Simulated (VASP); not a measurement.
# GaN in VASP: single point with PBE

Aim: the single point of GaN with PBE.

Program: VASP 6.6.1. These are calculated values, not measurements. Logs are shortened: lines on timing, memory, paths and dates and some standing lists are left out, and cuts for length are marked.

## Step 1: The cell of the first run

The cell holds a slab with vacuum, 10 atoms: a = 3.216 Å, b = 3.216 Å, c = 26.161 Å, α = 90.00°, β = 90.00°, γ = 120.00°.

## Step 2: Single point, PBE

Input file INCAR:

```
ALGO = Normal ; AMIX = 0.1
AMIX_MAG = 0.4 ; BMIX = 1E-4
BMIX_MAG = 1E-4 ; DIPOL = 0.5 0.5 0.500
EDIFF = 1E-6 ; ENCUT = 640
GGA = PE ; GGA_COMPAT = False
IDIPOL = 3 ; ISIF = 2
ISMEAR = 0 ; LASPH = True
LCHARG = False ; LDIPOL = True
LREAL = False ; LWAVE = False
NBANDS = 56 ; NELM = 300
NELMDL = -8 ; PREC = Accurate
SIGMA = 0.05
```

Input file KPOINTS:

```
k-points
0
Gamma
  1 1 1
```

Input file POSCAR:

```
GaN
1.0
    3.2162589223      0.0000000000      0.0000000000
   -1.6081294611      2.7853619318      0.0000000000
    0.0000000000      0.0000000000     26.1607737570
N Ga
5 5
Direct
    0.0000000000      0.0000000000      0.2866887681
    0.3333333333      0.6666666667      0.3870705243
    0.6666666667      0.3333333333      0.4874522805
    0.0000000000      0.0000000000      0.5878340367
    0.3333333333      0.6666666667      0.6882157929
    0.3333333333      0.6666666667      0.3117842071
    0.6666666667      0.3333333333      0.4121659633
    0.0000000000      0.0000000000      0.5125477195
    0.3333333333      0.6666666667      0.6129294757
    0.6666666667      0.3333333333      0.7133112319
```

Potentials or basis: VASP PAW PBE potentials, release 64 (N, Ga_d).

Run with:

```bash
$ cat potpaw_PBE.64/N/POTCAR potpaw_PBE.64/Ga_d/POTCAR > POTCAR
$ mpirun -np 4 vasp_gam > vasp.out
```

OUTCAR:

```text
AMIX = 0.1
   AMIX_MAG = 0.4
   EDIFF = 1E-6
   ENCUT = 640
   GGA = PE
   ISIF = 2
   ISMEAR = 0
   LASPH = True
   LREAL = False
   NELM = 300
   NELMDL = -8
   PREC = Accurate

 ion  position               nearest neighbor table
   1  0.000  0.000  0.287-   6 1.97   6 1.97   6 1.97
   2  0.333  0.667  0.387-   7 1.97   7 1.97   7 1.97   6 1.97
   3  0.667  0.333  0.487-   8 1.97   8 1.97   8 1.97   7 1.97
   4  0.000  0.000  0.588-   9 1.97   9 1.97   9 1.97   8 1.97
   5  0.333  0.667  0.688-  10 1.97  10 1.97  10 1.97   9 1.97
   6  0.333  0.667  0.312-   1 1.97   1 1.97   1 1.97   2 1.97
   7  0.667  0.333  0.412-   2 1.97   2 1.97   2 1.97   3 1.97
   8  0.000  0.000  0.513-   3 1.97   3 1.97   3 1.97   4 1.97
   9  0.333  0.667  0.613-   4 1.97   4 1.97   4 1.97   5 1.97
  10  0.667  0.333  0.713-   5 1.97   5 1.97   5 1.97

  LATTYP: Found a hexagonal cell.
 ALAT       =     3.2162589223
 C/A-ratio  =     8.1339140875

  Lattice vectors:

 A1 = (   3.2162589223,   0.0000000000,   0.0000000000)
 A2 = (  -1.6081294611,   2.7853619318,   0.0000000000)
 A3 = (   0.0000000000,   0.0000000000,  26.1607737570)

Analysis of symmetry for initial positions (statically):
=====================================================================
 Subroutine PRICEL returns:
 Original cell was already a primitive cell.

 Routine SETGRP: Setting up the symmetry group for a
 hexagonal supercell.

 Subroutine GETGRP returns: Found  6 space group operations
 (whereof  6 operations were pure point group operations)
 out of a pool of 24 trial point group operations.

The static configuration has the point symmetry C_3v.

Analysis of symmetry for dynamics (positions and initial velocities):
=====================================================================
 Subroutine PRICEL returns:
 Original cell was already a primitive cell.

 Routine SETGRP: Setting up the symmetry group for a
 hexagonal supercell.

 Subroutine GETGRP returns: Found  6 space group operations
 (whereof  6 operations were pure point group operations)
 out of a pool of 24 trial point group operations.

The dynamic configuration has the point symmetry C_3v.

 Subroutine INISYM returns: Found  6 space group operations
 (whereof  6 operations are pure point group operations),
 and found     1 'primitive' translations
[... 99 lines left out ...]
   NUPDOWN=      -1.0000    fix difference up-down
   EMIN   =  10.00;   EMAX   =-10.00  energy-range for DOS
   EFERMI =   0.00;   METHOD = LEGACY
   ISMEAR =     0;   SIGMA  =   0.05  broadening in eV -4-tet -1-fermi 0-gaus
   EFERMI_NEDOS =   21; number of points for ismear=-14 and -15
   IALGO  =     38    algorithm
   IMIX   =      4    mixing-type and parameters
     AMIX     =   0.10;   BMIX     =  0.00
     AMIX_MAG =   0.40;   BMIX_MAG =  0.00
  volume/ion in A,a.u.               =      23.44       158.15
  Fermi-wavevector in a.u.,A,eV,Ry     =   1.189948  2.248675 19.265521  1.415976
  Thomas-Fermi vector in A             =   2.326044
   LORBIT       =      0    0 simple, 1 ext, 2 COOP (PROOUT), +10 PAW based schemes
   GGA     = PE    functional components
   LHFCALC =     F    Hartree Fock is set to
   AEXX    =    0.0000 exact exchange contribution
   IVDW    =     0    specifies the selected vdW correction
   LEPSILON=     F    determine dielectric tensor
   LRPA    =     F    only Hartree local field effects (RPA)
 non-spin polarized calculation
 Gauss-broadening in eV      SIGMA  =   0.05
  energy-cutoff  :      640.00
  volume of cell :      234.36
 maximum number of plane-waves:      4374
 NGX is ok and might be reduce to    28

 dipolmoment           0.000000      0.000000      0.104684 electrons x Angstroem

 number of electron      90.0000012 magnetization

 dipolmoment           0.000000      0.000000     -0.058292 electrons x Angstroem

 Free energy of the ion-electron system (eV)
  ---------------------------------------------------
  ext. energy  EPLUGINS =         0.00000000
  ---------------------------------------------------
  free energy    TOTEN  =       -23.83005791 eV

  energy without entropy =      -23.78383307  energy(sigma->0) =      -23.80694549

 E-fermi :   0.3479     XC(G=0):  -6.3710

 val. band max:        0.3036181460   @ k =   0.0000   0.0000   0.0000
 cond. band min:       0.3762525022   @ k =   0.0000   0.0000   0.0000
 fundamental gap:      0.0726343562
 Fermi energy:         0.3478511086

 k-point     1 :       0.0000    0.0000    0.0000
  band No.  band energies     occupation
      1     -16.3014      2.00000
      2     -16.1183      2.00000
      3     -16.0422      2.00000
      4     -16.0032      2.00000
      5     -15.2610      2.00000
      6     -15.2003      2.00000
[... 48 lines left out ...]
     55       7.5907      0.00000
     56       7.6971      0.00000

------------------------ aborting loop because EDIFF is reached ----------------------------------------

 vacuum level on the upper side and lower side of the slab       (xc-potential included)        -0.643         0.539

  FORCE on cell =-STRESS in cart. coord.  units (eV):
  Direction    XX          YY          ZZ          XY          YZ          ZX
  --------------------------------------------------------------------------------------
  -------------------------------------------------------------------------------------
  Total       24.2555388     24.2555388     20.4788802      0.0000000      0.0000000      0.0000000
  in kB      165.8205245    165.8205245    140.0017817      0.0000000      0.0000000      0.0000000
  external PRESSURE =     157.2142769 kB  Pullay stress =       0.0000000 kB

 VOLUME and BASIS-vectors are now :
 -----------------------------------------------------------------------------
  energy-cutoff  :      640.00
  volume of cell :      234.36
      direct lattice vectors                 reciprocal lattice vectors
     3.216258922  0.000000000  0.000000000     0.310920241  0.179509885  0.000000000
    -1.608129461  2.785361932  0.000000000     0.000000000  0.359019770  0.000000000
     0.000000000  0.000000000 26.160773757     0.000000000  0.000000000  0.038225169

 POSITION                                       TOTAL-FORCE (eV/Angst)
 -----------------------------------------------------------------------------------
      0.00000      0.00000      7.50000        -0.000000     -0.000000     -0.437700
     -0.00000      1.85691     10.12606        -0.000000      0.000000     -0.848176
      1.60813      0.92845     12.75213         0.000000      0.000000     -0.995989
      0.00000      0.00000     15.37819        -0.000000      0.000000     -0.963414
     -0.00000      1.85691     18.00426        -0.000000      0.000000     -0.860963
     -0.00000      1.85691      8.15652         0.000000      0.000000     -1.347034
      1.60813      0.92845     10.78258         0.000000     -0.000000      1.027560
      0.00000      0.00000     13.40864        -0.000000      0.000000      0.989565
     -0.00000      1.85691     16.03471        -0.000000      0.000000      0.722279
      1.60813      0.92845     18.66077        -0.000000     -0.000000      2.713873
 -----------------------------------------------------------------------------------
    total drift:                                0.000000      0.000002      0.000197

  FREE ENERGIE OF THE ION-ELECTRON SYSTEM (eV)
  ---------------------------------------------------
  free  energy   TOTEN  =       -23.8300579107 eV

  energy  without entropy=      -23.7838330663  energy(sigma->0) =      -23.80694549

 vacuum level on the upper side and lower side of the slab         5.839         7.059
```

OSZICAR:

```text
N       E                     dE             d eps       ncg     rms          rms(c)
DAV:   1     0.141795474698E+04    0.14180E+04   -0.51214E+04   128   0.304E+03
DAV:   2     0.320745576464E+03   -0.10972E+04   -0.10527E+04   112   0.973E+02
DAV:   3     0.781437575384E+00   -0.31996E+03   -0.30759E+03   144   0.273E+02
[... 13 lines left out ...]
DAV:  84    -0.238300666874E+02   -0.22027E-04   -0.76748E-05   136   0.112E-01    0.651E-02
DAV:  85    -0.238300791348E+02   -0.12447E-04   -0.26225E-05   112   0.645E-02    0.909E-02
DAV:  86    -0.238300660702E+02    0.13065E-04   -0.22228E-05   112   0.653E-02    0.657E-02
DAV:  87    -0.238300572449E+02    0.88254E-05   -0.56883E-06   104   0.456E-02    0.147E-02
DAV:  88    -0.238300579107E+02   -0.66588E-06   -0.37063E-06   136   0.236E-02
   1 F= -.23830058E+02 E0= -.23806945E+02  d E =-.462248E-01
```

stdout:

```text
POSCAR found type information on POSCAR N Ga
 POSCAR found :  2 types and      10 ions
 scaLAPACK will be used
 LDA part: xc-table for (Slater+PW92), standard interpolation
 POSCAR, INCAR and KPOINTS ok, starting setup
 FFT: planning ... GRIDC
 FFT: planning ... GRID_SOFT
 FFT: planning ... GRID
 WAVECAR not read
 entering main loop
```

Run time: 59 s. Hardware: 4 MPI ranks of Intel Xeon Platinum 8259CL at 2.50GHz (Skylake/Cascade Lake), shared host; peak memory 0.21 GiB.

Results:

```
Free energy   : -23.8301 eV
Largest force : 2.714 eV/Å
```

Forces in eV/Å, atoms in the order of the input:
```
N    0.000  0.000 -0.438
N    0.000  0.000 -0.848
N    0.000  0.000 -0.996
N    0.000  0.000 -0.963
N    0.000  0.000 -0.861
Ga   0.000  0.000 -1.347
Ga   0.000  0.000  1.028
Ga   0.000  0.000  0.990
Ga   0.000  0.000  0.722
Ga   0.000  0.000  2.714
```

Caveat: the k points lie up to 2.26 Å⁻¹ apart, too coarse for converged energies, forces and pressures.
